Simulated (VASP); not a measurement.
# Hf3SiC (an interface model) in VASP: relaxation of the atoms with revPBE+D3(BJ)

Aim: the relaxation of the atoms of Hf3SiC (an interface model) with revPBE+D3(BJ).

Program: VASP 6.6.1. These are calculated values, not measurements. Logs are shortened: lines on timing, memory, paths and dates and some standing lists are left out, and cuts for length are marked.

### Step 1. The cell of the first run

The cell holds layers of an interface, 5 atoms: a = 3.096 Å, b = 3.096 Å, c = 21.900 Å, α = 90.00°, β = 90.00°, γ = 120.00°.

### Step 2. Relaxation of the atoms, revPBE+D3(BJ)

INCAR

```
SYSTEM = Hf3SiC
ALGO = Normal
DIPOL = 0.5 0.5 0.530
EDIFF = 1E-7
EDIFFG = -0.02
ENCUT = 520
GGA = RE
GGA_COMPAT = .False.
IBRION = 2
IDIPOL = 3
ISIF = 2
ISMEAR = 1
IVDW = 12
LASPH = .True.
LCHARG = .False.
LDIPOL = .True.
LREAL = .False.
LWAVE = .False.
NELM = 120
NELMDL = -8
NELMIN = 4
NSW = 80
PREC = Accurate
SIGMA = 0.1
```

KPOINTS

```
k-points
0
Gamma
  12 12 1
  0 0 0
```

POSCAR

```
Hf3SiC
1.0
    3.0962194875      0.0000000000      0.0000000000
   -1.5481097438      2.6814047318      0.0000000000
    0.0000000000      0.0000000000     21.8999602618
Hf Si C
3 1 1
Selective dynamics
Direct
    0.6666666667      0.3333333333      0.3196352832  F F F
    0.3333333333      0.6666666667      0.4301049175  T T T
    0.6666666667      0.3333333333      0.5487647139  T T T
    0.6666666667      0.3333333333      0.6740558162  T T T
    0.0000000000      1.0000000000      0.6778919696  T T T
```

Potentials or basis: VASP PAW PBE potentials, release 64 (Hf_pv, Si, C).

Command:

```console
cat potpaw_PBE.64/Hf_pv/POTCAR potpaw_PBE.64/Si/POTCAR potpaw_PBE.64/C/POTCAR > POTCAR
mpirun -np 1 vasp_std > vasp.out
```

OUTCAR:

```text
SYSTEM = Hf3SiC
   EDIFF = 1E-7
   EDIFFG = -0.02
   ENCUT = 520
   GGA = RE
   IBRION = 2
   ISIF = 2
   ISMEAR = 1
   IVDW = 12
   LASPH = .True.
   LREAL = .False.
   NELM = 120
   NELMDL = -8
   NELMIN = 4
   NSW = 80
   PREC = Accurate
 IVDW          = 12

 ion  position               nearest neighbor table
   1  0.667  0.333  0.320-   2 3.01   2 3.01   2 3.01
   2  0.333  0.667  0.430-   1 3.01   1 3.01   1 3.01   3 3.15   3 3.15   3 3.15
   3  0.667  0.333  0.549-   4 2.74   2 3.15   2 3.15   2 3.15
   4  0.667  0.333  0.674-   5 1.79   5 1.79   5 1.79   3 2.74
   5  0.000  0.000  0.678-   4 1.79   4 1.79   4 1.79

  LATTYP: Found a hexagonal cell.
 ALAT       =     3.0962194875
 C/A-ratio  =     7.0731291338

  Lattice vectors:

 A1 = (   3.0962194875,   0.0000000000,   0.0000000000)
 A2 = (  -1.5481097438,   2.6814047318,   0.0000000000)
 A3 = (   0.0000000000,   0.0000000000,  21.8999602618)

Analysis of symmetry for initial positions (statically):
=====================================================================
 Subroutine PRICEL returns:
 Original cell was already a primitive cell.

 Routine SETGRP: Setting up the symmetry group for a
 hexagonal supercell.

 Subroutine GETGRP returns: Found  6 space group operations
 (whereof  6 operations were pure point group operations)
 out of a pool of 24 trial point group operations.

The static configuration has the point symmetry C_3v.

Analysis of symmetry for dynamics (positions and initial velocities):
=====================================================================
 Subroutine PRICEL returns:
 Original cell was already a primitive cell.

 Routine SETGRP: Setting up the symmetry group for a
 hexagonal supercell.

 Subroutine GETGRP returns: Found  6 space group operations
 (whereof  6 operations were pure point group operations)
 out of a pool of 24 trial point group operations.

The dynamic configuration has the point symmetry C_3v.

Analysis of constrained symmetry for selective dynamics:
=====================================================================
 Subroutine PRICEL returns:
 Original cell was already a primitive cell.

 Routine SETGRP: Setting up the symmetry group for a
 hexagonal supercell.

 Subroutine GETGRP returns: Found  6 space group operations
 (whereof  6 operations were pure point group operations)
[... 101 lines left out ...]
   NELM   =    120;   NELMIN=  4; NELMDL= -8     # of ELM steps
   EDIFF  = 0.1E-06   stopping-criterion for ELM
   LREAL  =      F    real-space projection
   EDIFFG = -.2E-01   stopping-criterion for IOM
   NSW    =     80    number of steps for IOM
   IBRION =      2    ionic relax: 0-MD 1-quasi-New 2-CG
   NFREE  =      1    steps in history (QN), initial steepest desc. (CG)
   ISIF   =      2    stress and relaxation
   ISYM   =      2    0-nonsym 1-usesym 2-fastsym
   POTIM  = 0.5000    time-step for ionic-motion
   TEBEG  =    0.0;   TEEND  =   0.0 temperature during run
   PSTRESS=    0.0 pullay stress
   NELECT =      38.0000    total number of electrons
   NUPDOWN=      -1.0000    fix difference up-down
   EMIN   =  10.00;   EMAX   =-10.00  energy-range for DOS
   EFERMI =   0.00;   METHOD = LEGACY
   ISMEAR =     1;   SIGMA  =   0.10  broadening in eV -4-tet -1-fermi 0-gaus
   EFERMI_NEDOS =   21; number of points for ismear=-14 and -15
   IALGO  =     38    algorithm
   IMIX   =      4    mixing-type and parameters
     AMIX     =   0.40;   BMIX     =  1.00
     AMIX_MAG =   1.60;   BMIX_MAG =  1.00
  volume/ion in A,a.u.               =      36.36       245.39
  Fermi-wavevector in a.u.,A,eV,Ry     =   0.971531  1.835928 12.842178  0.943873
  Thomas-Fermi vector in A             =   2.101756
   LORBIT       =      0    0 simple, 1 ext, 2 COOP (PROOUT), +10 PAW based schemes
   GGA     = RE    functional components
   LHFCALC =     F    Hartree Fock is set to
   AEXX    =    0.0000 exact exchange contribution
   IVDW    =    12    specifies the selected vdW correction
   LEPSILON=     F    determine dielectric tensor
   LRPA    =     F    only Hartree local field effects (RPA)
 conjugate gradient relaxation of ions
 non-spin polarized calculation
 Methfessel and Paxton  Order N= 1 SIGMA  =   0.10
  energy-cutoff  :      520.00
  volume of cell :      181.82
 maximum number of plane-waves:      4919
 NGX is ok and might be reduce to    24
   NGX = 11   NGY = 11   NGZ = 81

 dipolmoment           0.000000      0.000000      0.021071 electrons x Angstroem

--------------------------------------- Ionic step        1  -------------------------------------------

 number of electron      38.0000002 magnetization

 Free energy of the ion-electron system (eV)
  ---------------------------------------------------
  ext. energy  EPLUGINS =         0.00000000
  ---------------------------------------------------
  free energy    TOTEN  =       -40.27226239 eV

  energy without entropy =      -40.26769016  energy(sigma->0) =      -40.27073831

------------------------ aborting loop because EDIFF is reached ----------------------------------------

 Edisp (eV)   -2.80844

 E8    (eV) :    -2.0859
[... 206 lines left out ...]
--------------------------------------- Ionic step        6  -------------------------------------------

 number of electron      38.0000000 magnetization

 dipolmoment           0.000000      0.000000     -0.048870 electrons x Angstroem

 Free energy of the ion-electron system (eV)
  ---------------------------------------------------
  ext. energy  EPLUGINS =         0.00000000
  ---------------------------------------------------
  free energy    TOTEN  =       -40.27511188 eV

  energy without entropy =      -40.27114220  energy(sigma->0) =      -40.27378866

 E-fermi :   1.0518     XC(G=0):  -6.1737

 val. band max:        1.0473950260   @ k =   0.3333   0.0000   0.0000
 cond. band min:       1.0660983165   @ k =   0.3333   0.2500   0.0000
 fundamental gap:      0.0187032904
 Fermi energy:         1.0518018642

 k-point     1 :       0.0000    0.0000    0.0000
  band No.  band energies     occupation
      1     -29.8939      2.00000
      2     -29.6865      2.00000
      3     -29.1687      2.00000
      4     -29.1687      2.00000
      5     -29.1451      2.00000
      6     -29.1451      2.00000
[... 483 lines left out ...]
     22       1.2897     -0.00392
     23       1.5157     -0.00000

------------------------ aborting loop because EDIFF is reached ----------------------------------------

 vacuum level on the upper side and lower side of the slab       (xc-potential included)        -0.861         0.087

 Edisp (eV)   -2.80714

 E8    (eV) :    -2.0850

  FORCE on cell =-STRESS in cart. coord.  units (eV):
  Direction    XX          YY          ZZ          XY          YZ          ZX
  --------------------------------------------------------------------------------------
  -------------------------------------------------------------------------------------
  Total       2.16796     2.16796    -0.00431    -0.00000    -0.00000     0.00000
  in kB      19.10397    19.10397    -0.03796    -0.00000    -0.00000     0.00000
  external pressure =       12.72 kB  Pullay stress =        0.00 kB
[... 20 lines left out ...]
  FREE ENERGIE OF THE ION-ELECTRON SYSTEM (eV)
  ---------------------------------------------------
  free  energy   TOTEN  =       -43.0822483549 eV

  energy  without entropy=      -43.0782786741  energy(sigma->0) =      -43.08092513

 reached required accuracy - stopping structural energy minimisation

 vacuum level on the upper side and lower side of the slab         4.035         5.007
```

CONTCAR:

```text
Hf3SiC
   1.00000000000000
     3.0962194875000000    0.0000000000000000    0.0000000000000000
    -1.5481097438000000    2.6814047317999998    0.0000000000000000
     0.0000000000000000    0.0000000000000000   21.8999602618000004
  Hf              Si              C
     3     1     1
Selective dynamics
Direct
     0.6666666667000030    0.3333333332999970    0.3196352832000002   F   F   F
     0.3333333332999970    0.6666666667000030    0.4298033425280599   T   T   T
     0.6666666667000030    0.3333333332999970    0.5478594735325366   T   T   T
     0.6666666667000030    0.3333333332999970    0.6745102612306869   T   T   T
     0.0000000000000000    0.0000000000000000    0.6781852998243685   T   T   T

  0.00000000E+00  0.00000000E+00  0.00000000E+00
  0.00000000E+00  0.00000000E+00  0.00000000E+00
  0.00000000E+00  0.00000000E+00  0.00000000E+00
  0.00000000E+00  0.00000000E+00  0.00000000E+00
  0.00000000E+00  0.00000000E+00  0.00000000E+00
```

Wall time 20 min (1 thread of Intel Xeon 8259CL, shared host); peak memory 0.37 GiB.

What came out:

| Item | Value |
| --- | --- |
| Free energy | -43.0822 eV |
| Energy gained by relaxing | 0.3 meV/atom |
| Ionic steps | 6 |
| Band gap on the k mesh | zero (bands 19 and 20 overlap by 0.92 eV) |
| Dispersion energy per atom | -0.561 eV |

Step by step:
```
step  energy change (eV)  largest force on free atoms (eV/Å)  pressure (GPa)
   1              0.0000                              0.1197            1.31
   2             -0.0008                              0.0774            1.29
   3             -0.0013                              0.0426            1.26
   4             -0.0013                              0.0397            1.27
   5             -0.0015                              0.0229            1.27
   6             -0.0015                              0.0167            1.27
```

Final structure:
```
Hf Si C
1.0
     3.09622    0.00000    0.00000
    -1.54811    2.68140    0.00000
     0.00000    0.00000   21.89996
Hf Si C
3 1 1
Direct
  0.66667 0.33333 0.31964
  0.33333 0.66667 0.42980
  0.66667 0.33333 0.54786
  0.66667 0.33333 0.67451
  0.00000 0.00000 0.67819
```

Caveat: the PAW data sets were made with another functional, which shifts forces and pressure a little; spin-orbit coupling is left out, which moves the levels of the heavy elements.
